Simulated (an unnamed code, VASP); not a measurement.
**AgRh in VASP and in the unnamed code**

```
Ag Rh
1.0
     2.77759    0.00000    0.00000
    -1.38879    2.40546    0.00000
     0.00000    0.00000    4.80860
Ag Rh
1 1
Direct
  0.00000 0.00000 0.50000
  0.66667 0.33333 0.00000
```

Alike in both runs: task relaxation of cell and atoms; functional PBE; k mesh 18 × 18 × 10; occupations gaussian, width 0.1 eV; no spin polarisation.

|  | VASP | unnamed code |
| --- | --- | --- |
| version | VASP 6.6.1 | unnamed code |
| potentials or method | VASP PAW PBE potentials, release 64 (Ag, Rh_pv) | scalar-relativistic, plane waves, PAW |
| plane-wave cutoff (eV) | 600 | 420 |
| valence electrons in the cell | 26 | 36 |

```tsv
	VASP	unnamed code	unnamed code less VASP
gap on the k mesh at the Fermi level, each at its own relaxed structure (eV)	none	none	-
relaxed volume (Å³/atom)	15.80	15.82	+0.023
relaxed length of the cell vector where the two differ most in proportion (Å)	2.765	2.767	+0.0014
```

A gap of «none» marks a metal or a gap that the smearing closes. VASP's potentials hold 26 valence electrons a cell and the unnamed code's 36, so a difference there can come from the potentials and not from the codes.

Run times:

- unnamed code: 71 s of wall time on 1 thread of an Arm Neoverse V2, started by `dft run input.yaml --threads 1 --pin off --max-ram 2560MiB --backend cpu --events-out ev --progress --plain --runs-dir out`.

Each run was timed once on a host shared with other jobs, which can slow it. The unnamed code's time covers its whole relaxation, of 5 steps. The unnamed code was a development build.
